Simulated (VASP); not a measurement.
# AlFe2 (Fd-3m) in VASP: single point with PBEsol

Aim: the single point of AlFe2 with PBEsol.

Program: VASP 6.6.1. These are calculated values, not measurements. Logs are shortened: lines on timing, memory, paths and dates and some standing lists are left out, and cuts for length are marked.

### Step 1. The cell of the first run

Symmetry: Fd-3m, No. 227, cubic system. The conventional cell has a = 6.703 Å, b = 6.703 Å, c = 6.703 Å, α = 90.00°, β = 90.00°, γ = 90.00°. Al (site symmetry -43m) has 12 Fe at 2.78 Å and 4 Al at 2.90 Å within 3.7 Å. Within 3.1 Å of Fe (site symmetry -3m) lie 6 Fe at 2.37 Å and 6 Al at 2.78 Å.

### Step 2. Single point, PBEsol

Contents of INCAR:

```
SYSTEM = AlFe2
ALGO     = Fast           ! electronic algorithm
EDIFF    = 1E-6           ! SCF threshold, eV
ENCUT    = 520            ! plane-wave cutoff, eV
GGA      = PS             ! functional
ISIF     = 2              ! what is computed and relaxed
ISMEAR   = 0              ! smearing method
LASPH    = .True.         ! aspherical terms in the spheres
LCHARG   = .False.        ! write CHGCAR
LREAL    = .False.        ! projectors in reciprocal space
LWAVE    = .False.        ! write WAVECAR
NBANDS   = 28             ! bands
NELM     = 60             ! most SCF steps
PREC     = Accurate       ! precision mode
SIGMA    = 0.1            ! smearing width, eV
```

Contents of KPOINTS:

```
k-points
0
Gamma
  10 10 10
  0 0 0
```

Contents of POSCAR:

```
AlFe2
1.0
    0.0000000000      3.3513150000      3.3513150000
    3.3513150000      0.0000000000      3.3513150000
    3.3513150000      3.3513150000      0.0000000000
Al Fe
2 4
Direct
    0.2500000000      0.2500000000      0.2500000000
    0.0000000000      0.0000000000      0.0000000000
    0.6250000000      0.1250000000      0.6250000000
    0.6250000000      0.6250000000      0.1250000000
    0.1250000000      0.6250000000      0.6250000000
    0.6250000000      0.6250000000      0.6250000000
```

Potentials or basis: VASP PAW PBE potentials, release 64 (Al, Fe).

On the command line:

```
$ cat potpaw_PBE.64/Al/POTCAR potpaw_PBE.64/Fe/POTCAR > POTCAR
$ mpirun -np 1 vasp_std > vasp.out
```

OUTCAR:

```text
SYSTEM = AlFe2
   EDIFF = 1E-6
   ENCUT = 520
   GGA = PS
   ISIF = 2
   ISMEAR = 0
   LASPH = .True.
   LREAL = .False.
   NELM = 60
   PREC = Accurate

 ion  position               nearest neighbor table
   1  0.250  0.250  0.250-   3 2.78   4 2.78   5 2.78   3 2.78   5 2.78   6 2.78   4 2.78   5 2.78
                             6 2.78   3 2.78   4 2.78   6 2.78   2 2.90   2 2.90   2 2.90   2 2.90
   2  0.000  0.000  0.000-   3 2.78   4 2.78   6 2.78   4 2.78   5 2.78   6 2.78   3 2.78   5 2.78
                             6 2.78   3 2.78   4 2.78   5 2.78   1 2.90   1 2.90   1 2.90   1 2.90
   3  0.625  0.125  0.625-   6 2.37   4 2.37   4 2.37   5 2.37   6 2.37   5 2.37   1 2.78   1 2.78
                             2 2.78   1 2.78   2 2.78   2 2.78
   4  0.625  0.625  0.125-   6 2.37   3 2.37   5 2.37   6 2.37   3 2.37   5 2.37   1 2.78   2 2.78
                             2 2.78   1 2.78   2 2.78   1 2.78
   5  0.125  0.625  0.625-   6 2.37   4 2.37   3 2.37   3 2.37   4 2.37   6 2.37   1 2.78   2 2.78
                             1 2.78   2 2.78   1 2.78   2 2.78
   6  0.625  0.625  0.625-   3 2.37   4 2.37   5 2.37   4 2.37   3 2.37   5 2.37   2 2.78   1 2.78
                             2 2.78   1 2.78   2 2.78   1 2.78

  LATTYP: Found a face centered cubic cell.
 ALAT       =     6.7026300000

  Lattice vectors:

 A1 = (   0.0000000000,   3.3513150000,   3.3513150000)
 A2 = (   3.3513150000,   0.0000000000,   3.3513150000)
 A3 = (   3.3513150000,   3.3513150000,   0.0000000000)

Analysis of symmetry for initial positions (statically):
=====================================================================
 Subroutine PRICEL returns:
 Original cell was already a primitive cell.

 Routine SETGRP: Setting up the symmetry group for a
 face centered cubic supercell.

 Subroutine GETGRP returns: Found 48 space group operations
 (whereof 24 operations were pure point group operations)
 out of a pool of 48 trial point group operations.

The static configuration has the point symmetry T_d .
 The point group associated with its full space group is O_h .

Analysis of symmetry for dynamics (positions and initial velocities):
=====================================================================
 Subroutine PRICEL returns:
 Original cell was already a primitive cell.

 Routine SETGRP: Setting up the symmetry group for a
 face centered cubic supercell.

 Subroutine GETGRP returns: Found 48 space group operations
 (whereof 24 operations were pure point group operations)
 out of a pool of 48 trial point group operations.

The dynamic configuration has the point symmetry T_d .
 The point group associated with its full space group is O_h .

 Subroutine INISYM returns: Found 48 space group operations
 (whereof 24 operations are pure point group operations),
 and found     1 'primitive' translations

----------------------------------------------------------------------------------------

                                     Primitive cell

  volume of cell :      75.2793

  direct lattice vectors                    reciprocal lattice vectors
     0.000000000  3.351315000  3.351315000    -0.149195167  0.149195167  0.149195167
     3.351315000  0.000000000  3.351315000     0.149195167 -0.149195167  0.149195167
     3.351315000  3.351315000  0.000000000     0.149195167  0.149195167 -0.149195167

  length of vectors
     4.739475125  4.739475125  4.739475125     0.258413609  0.258413609  0.258413609

  position of ions in fractional coordinates (direct lattice)
     0.250000000  0.250000000  0.250000000
     0.000000000  0.000000000  0.000000000
     0.625000000  0.125000000  0.625000000
     0.625000000  0.625000000  0.125000000
     0.125000000  0.625000000  0.625000000
     0.625000000  0.625000000  0.625000000

  ion indices of the primitive-cell ions
   primitive index   ion index
                 1           1
                 2           2
                 3           3
                 4           4
                 5           5
                 6           6

----------------------------------------------------------------------------------------

 KPOINTS: k-points

Automatic generation of k-mesh.
 Grid dimensions read from file:
 generate k-points for:   10   10   10

 Generating k-lattice:

  Cartesian coordinates                     Fractional coordinates (reciprocal lattice)
    -0.014919517  0.014919517  0.014919517     0.100000000  0.000000000  0.000000000
     0.014919517 -0.014919517  0.014919517     0.000000000  0.100000000  0.000000000
     0.014919517  0.014919517 -0.014919517     0.000000000  0.000000000  0.100000000

  Length of vectors
     0.025841361  0.025841361  0.025841361

  Shift w.r.t. Gamma in fractional coordinates (k-lattice)
     0.000000000  0.000000000  0.000000000

 Subroutine IBZKPT returns following result:
 ===========================================

 Found     47 irreducible k-points:

 Following reciprocal coordinates:
            Coordinates               Weight
  0.000000  0.000000  0.000000      1.000000
  0.100000  0.000000  0.000000      8.000000
  0.200000  0.000000  0.000000      8.000000
  0.300000  0.000000  0.000000      8.000000
  0.400000  0.000000  0.000000      8.000000
  0.500000  0.000000  0.000000      4.000000
[... 16 lines left out ...]
  0.300000  0.300000  0.000000      6.000000
  0.400000  0.300000  0.000000     24.000000
 [... further k-points ...]
   k-points           NKPTS =     47   k-points in BZ     NKDIM =     47   number of bands    NBANDS=     28
   number of dos      NEDOS =    301   number of ions     NIONS =      6
   total plane-waves  NPLWV =  46656
   dimension x,y,z NGX =    36 NGY =   36 NGZ =   36
   dimension x,y,z NGXF=    72 NGYF=   72 NGZF=   72
   ions per type =               2   4
   NGX,Y,Z   is equivalent  to a cutoff of  12.63, 12.63, 12.63 a.u.
   NGXF,Y,Z  is equivalent  to a cutoff of  25.26, 25.26, 25.26 a.u.
 SYSTEM =  AlFe2
   PREC   = accura    normal or accurate (medium, high low for compatibility)
   ISTART =      0    job   : 0-new  1-cont  2-samecut
   ICHARG =      2    charge: 1-file 2-atom 10-const
   ISPIN  =      1    spin polarized calculation?
   LNONCOLLINEAR =      F non collinear calculations
   LSORBIT =      F    spin-orbit coupling
   LASPH  =      T    aspherical Exc in radial PAW
   ENCUT  =  520.0 eV  38.22 Ry    6.18 a.u.   8.81  8.81  8.81*2*pi/ulx,y,z
   NELM   =     60;   NELMIN=  2; NELMDL= -5     # of ELM steps
   EDIFF  = 0.1E-05   stopping-criterion for ELM
   LREAL  =      F    real-space projection
   EDIFFG = 0.1E-04   stopping-criterion for IOM
   NSW    =      0    number of steps for IOM
   IBRION =     -1    ionic relax: 0-MD 1-quasi-New 2-CG
   NFREE  =      0    steps in history (QN), initial steepest desc. (CG)
   ISIF   =      2    stress and relaxation
   ISYM   =      2    0-nonsym 1-usesym 2-fastsym
   POTIM  = 0.5000    time-step for ionic-motion
   TEBEG  =    0.0;   TEEND  =   0.0 temperature during run
   PSTRESS=    0.0 pullay stress
   NELECT =      38.0000    total number of electrons
   NUPDOWN=      -1.0000    fix difference up-down
   EMIN   =  10.00;   EMAX   =-10.00  energy-range for DOS
   EFERMI =   0.00;   METHOD = LEGACY
   ISMEAR =     0;   SIGMA  =   0.10  broadening in eV -4-tet -1-fermi 0-gaus
   EFERMI_NEDOS =   21; number of points for ismear=-14 and -15
   IALGO  =     68    algorithm
   IMIX   =      4    mixing-type and parameters
     AMIX     =   0.40;   BMIX     =  1.00
     AMIX_MAG =   1.60;   BMIX_MAG =  1.00
  volume/ion in A,a.u.               =      12.55        84.67
  Fermi-wavevector in a.u.,A,eV,Ry     =   1.303499  2.463256 23.117799  1.699110
  Thomas-Fermi vector in A             =   2.434497
   LORBIT       =      0    0 simple, 1 ext, 2 COOP (PROOUT), +10 PAW based schemes
   GGA     = PS    functional components
   LHFCALC =     F    Hartree Fock is set to
   AEXX    =    0.0000 exact exchange contribution
   IVDW    =     0    specifies the selected vdW correction
   LEPSILON=     F    determine dielectric tensor
   LRPA    =     F    only Hartree local field effects (RPA)
 non-spin polarized calculation
 RMM-DIIS sequential band-by-band and
 Gauss-broadening in eV      SIGMA  =   0.10
  energy-cutoff  :      520.00
  volume of cell :       75.28
 maximum number of plane-waves:      2085
   NGX = 17   NGY = 17   NGZ = 17

 number of electron      37.9999969 magnetization

 Free energy of the ion-electron system (eV)
  ---------------------------------------------------
  ext. energy  EPLUGINS =         0.00000000
  ---------------------------------------------------
  free energy    TOTEN  =       -43.80264703 eV

  energy without entropy =      -43.72965023  energy(sigma->0) =      -43.76614863

 E-fermi :   6.9014     XC(G=0): -12.2148

 val. band max:        6.8997971060   @ k =   0.5000   0.4000   0.0000
 cond. band min:       6.9042659006   @ k =   0.5000   0.4000   0.1000
 fundamental gap:      0.0044687946
 Fermi energy:         6.9014207549

 k-point     1 :       0.0000    0.0000    0.0000
  band No.  band energies     occupation
      1      -2.9120      2.00000
      2       1.7394      2.00000
      3       3.0208      2.00000
      4       3.0208      2.00000
      5       3.0208      2.00000
      6       3.4271      2.00000
[... 20 lines left out ...]
     27      10.2223      0.00000
     28      10.7723      0.00000

 k-point     2 :       0.1000    0.0000    0.0000
  band No.  band energies     occupation
      1      -2.8083      2.00000
      2       1.7851      2.00000
      3       2.8924      2.00000
      4       3.0717      2.00000
      5       3.0717      2.00000
      6       3.3513      2.00000
[... 20 lines left out ...]
     27       9.7555      0.00000
     28      10.5307      0.00000

 k-point     3 :       0.2000    0.0000    0.0000
  band No.  band energies     occupation
      1      -2.5005      2.00000
      2       1.8603      2.00000
      3       2.4643      2.00000
      4       3.2178      2.00000
      5       3.2178      2.00000
      6       3.2460      2.00000
[... 20 lines left out ...]
     27       9.6479      0.00000
     28      10.1696      0.00000

 k-point     4 :       0.3000    0.0000    0.0000
  band No.  band energies     occupation
      1      -1.9998      2.00000
      2       1.4303      2.00000
      3       2.2423      2.00000
      4       3.2308      2.00000
      5       3.4329      2.00000
      6       3.4329      2.00000
[... 20 lines left out ...]
     27       9.9771      0.00000
     28       9.9771      0.00000

 k-point     5 :       0.4000    0.0000    0.0000
  band No.  band energies     occupation
      1      -1.3340      2.00000
      2       0.5341      2.00000
      3       2.2939      2.00000
      4       3.3573      2.00000
      5       3.6356      2.00000
      6       3.6356      2.00000
[... 20 lines left out ...]
     27      10.3641      0.00000
     28      10.3641      0.00000

 k-point     6 :       0.5000    0.0000    0.0000
  band No.  band energies     occupation
      1      -0.7395      2.00000
      2      -0.1588      2.00000
      3       2.3084      2.00000
      4       3.4695      2.00000
      5       3.7083      2.00000
      6       3.7083      2.00000
[... 463 lines left out ...]
      5       3.2408      2.00000
      6       3.4253      2.00000
[... 20 lines left out ...]
     27      10.3984      0.00000
     28      11.4767      0.00000

 k-point    22 :      -0.2000    0.2000    0.0000
  band No.  band energies     occupation
      1      -1.8359      2.00000
      2       1.8334      2.00000
      3       1.9071      2.00000
      4       3.0652      2.00000
      5       3.2161      2.00000
      6       3.3566      2.00000
[... 20 lines left out ...]
     27       9.6983      0.00000
     28      11.1590      0.00000

 k-point    23 :       0.3000    0.3000    0.0000
  band No.  band energies     occupation
      1      -1.7072      2.00000
      2       1.8732      2.00000
      3       2.2784      2.00000
      4       3.1546      2.00000
      5       3.1546      2.00000
      6       3.3638      2.00000
[... 20 lines left out ...]
     27      12.0396      0.00000
     28      12.5796      0.00000

 k-point    24 :       0.4000    0.3000    0.0000
  band No.  band energies     occupation
      1      -1.2347      2.00000
      2       1.4774      2.00000
      3       2.2669      2.00000
      4       2.9048      2.00000
      5       3.1382      2.00000
      6       3.5495      2.00000
[... 20 lines left out ...]
     27      12.1215      0.00000
     28      12.5272      0.00000

 [... further k-points ...]

------------------------ aborting loop because EDIFF is reached ----------------------------------------

  FORCE on cell =-STRESS in cart. coord.  units (eV):
  Direction    XX          YY          ZZ          XY          YZ          ZX
  --------------------------------------------------------------------------------------
  -------------------------------------------------------------------------------------
  Total       -7.8631956     -7.8631956     -7.8631956      0.0000000      0.0000000      0.0000000
  in kB     -167.3531587   -167.3531587   -167.3531587      0.0000000      0.0000000      0.0000000
  external PRESSURE =    -167.3531587 kB  Pullay stress =       0.0000000 kB

 VOLUME and BASIS-vectors are now :
 -----------------------------------------------------------------------------
  energy-cutoff  :      520.00
  volume of cell :       75.28
      direct lattice vectors                 reciprocal lattice vectors
     0.000000000  3.351315000  3.351315000    -0.149195167  0.149195167  0.149195167
     3.351315000  0.000000000  3.351315000     0.149195167 -0.149195167  0.149195167
     3.351315000  3.351315000  0.000000000     0.149195167  0.149195167 -0.149195167

 POSITION                                       TOTAL-FORCE (eV/Angst)
 -----------------------------------------------------------------------------------
      1.67566      1.67566      1.67566        -0.000000     -0.000000     -0.000000
      0.00000      0.00000      0.00000         0.000000      0.000000     -0.000000
      2.51349      4.18914      2.51349        -0.000000     -0.000000      0.000000
      2.51349      2.51349      4.18914        -0.000000     -0.000000      0.000000
      4.18914      2.51349      2.51349        -0.000000     -0.000000      0.000000
      4.18914      4.18914      4.18914        -0.000000     -0.000000      0.000000
 -----------------------------------------------------------------------------------
    total drift:                                0.000000      0.000000      0.000000

  FREE ENERGIE OF THE ION-ELECTRON SYSTEM (eV)
  ---------------------------------------------------
  free  energy   TOTEN  =       -43.8026470253 eV

  energy  without entropy=      -43.7296502278  energy(sigma->0) =      -43.76614863
```

Wall time 2.7 min (1 thread of Intel Xeon Platinum 8259CL at 2.50GHz (Skylake/Cascade Lake), shared host); peak memory 0.25 GiB.

What came out:

```
Free energy            : -43.8026 eV
Pressure               : -16.7 GPa
Band gap on the k mesh : zero (bands 19 and 20 overlap by 0.47 eV)
```

Caveat: the cell stands under tension; the PAW data sets were made with another functional, which shifts forces and pressure a little; the run has no spin polarisation.
